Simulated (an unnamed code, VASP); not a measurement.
## ReBr2 in VASP and in the unnamed code

File INCAR:

```
SYSTEM = ReBr2
PREC = Accurate ; ENCUT = 600
EDIFF = 1E-7 ; ISMEAR = 0
SIGMA = 0.1 ; LREAL = .FALSE.
LASPH = .TRUE. ; NELM = 60
ALGO = Normal ; ISIF = 3
LWAVE = .FALSE. ; LCHARG = .FALSE.
GGA = PE ; IBRION = 2
NSW = 100 ; EDIFFG = -0.01
```

KPOINTS

```
regular mesh
0
G
  12 12 12
  0 0 0
```

POSCAR

```
ReBr2
1.0
    0.0000000000      3.1454413821      3.1454413821
    3.1454413821      0.0000000000      3.1454413821
    3.1454413821      3.1454413821      0.0000000000
Re Br
1 2
Direct
    0.0000000000      0.0000000000      0.0000000000
    0.2500000000      0.2500000000      0.2500000000
    0.7500000000      0.7500000000      0.7500000000
```

Input for the unnamed code:

```yaml
crystal:
  lattice:
    - [0.0, 3.1454413821, 3.1454413821]
    - [3.1454413821, 0.0, 3.1454413821]
    - [3.1454413821, 3.1454413821, 0.0]
  atoms:
    - { symbol: Re, position: [0.0, 0.0, 0.0] }
    - { symbol: Br, position: [0.25, 0.25, 0.25] }
    - { symbol: Br, position: [0.75, 0.75, 0.75] }
basis:
  ecutwfc: 420
kpoints:
  mp_grid: { grid: [12, 12, 12] }
hamiltonian:
  xc: pbe
scf:
  occupations: { method: gaussian, width: 0.1 }
output:
  forces: true
  stress: true
  eigenvalues: true
relax:
  adjacent_minimum: "off"
  f_tol: 0.01
  max_steps: 80
  cell: { stress_tol: 0.05 }
```

Alike in both runs: task relaxation of cell and atoms; functional PBE; k mesh 12 × 12 × 12; occupations gaussian, width 0.1 eV; no spin polarisation.

```csv
,VASP,unnamed code
version,VASP 6.6.1,unnamed code
potentials or method,"VASP PAW PBE potentials, release 64 (Re, Br)","scalar-relativistic, plane waves, PAW"
plane-wave cutoff (eV),600,420
valence electrons in the cell,21,29
```

|  | VASP | unnamed code | unnamed code less VASP |
| --- | --- | --- | --- |
| gap on the k mesh at the Fermi level, each at its own relaxed structure (eV) | none | none | - |
| relaxed volume (Å³/atom) | 20.79 | 20.77 | -0.025 |
| relaxed length of the cell vector where the two differ most in proportion (Å) | 4.452 | 4.450 | -0.0018 |

A gap of «none» marks a metal or a gap that the smearing closes. VASP's potentials hold 21 valence electrons a cell and the unnamed code's 29, so a difference there can come from the potentials and not from the codes.

Spin-orbit coupling is off throughout.

Run times:

|  | VASP | unnamed code |
| --- | --- | --- |
| wall time | not given | 22 s |
| run on | 1 core | 1 thread |
| processor | Intel Xeon 8259CL | Arm Neoverse V1 |
| launch command | `mpirun -np 1 vasp_std > vasp.out` | `dft run input.yaml --threads 1 --pin off --max-ram 2560MiB --backend cpu --events-out ev --progress --plain --runs-dir out` |

Each time is that of a single run on a host shared with other jobs, which can slow it. The unnamed code's time covers its whole relaxation, of 4 steps. The unnamed code was a development build. These times show the scale of the cost.
